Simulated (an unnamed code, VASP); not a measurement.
# LiF in VASP and in the unnamed code

```
Li F
1.0
     0.00000    2.03409    2.03409
     2.03409    0.00000    2.03409
     2.03409    2.03409    0.00000
Li F
1 1
Direct
  0.00000 0.00000 0.00000
  0.50000 0.50000 0.50000
```

Alike in both runs: functional PBE; k mesh 10 × 10 × 10; occupations gaussian, width 0.02 eV; no spin polarisation.

The unnamed code relaxed the structure, and its values are those at the end. VASP's run is a single point on that final structure, the one shown.

```csv
,VASP,unnamed code
version,VASP 6.6.1,unnamed code
potentials or method,"VASP PAW PBE potentials, release 64 (Li_sv, F)","scalar-relativistic, plane waves, PAW"
plane-wave cutoff (eV),750,420
valence electrons in the cell,10,10
```

VASP gave:

- gap on the k mesh at the Fermi level (eV): 8.82
- least direct gap on the mesh (eV): 8.82
- pressure (GPa): -0.7

**Question.** What did the unnamed code give for the same quantities?

**Answer.** gap on the k mesh at the Fermi level (eV): 8.83; least direct gap on the mesh (eV): 8.83; pressure (GPa): 0.0.

Run times:

|  | VASP | unnamed code |
| --- | --- | --- |
| wall time | not given | 2.6 s |
| run on | 1 core | 4 threads |
| processor | Intel Xeon Platinum 8375C (Ice Lake) | Intel Xeon at 2.7 GHz |
| launch command | `mpirun -np 1 vasp_std > vasp.out` | `dft run input.yaml --threads 4 --pin off --max-ram 10240MiB --backend cpu --events-out ev --progress --plain --runs-dir out` |

Each time is that of a single run on a shared host, so it is rough. The unnamed code's time covers its whole relaxation, of 6 steps. The unnamed code was a development build. These times show the scale of the cost.
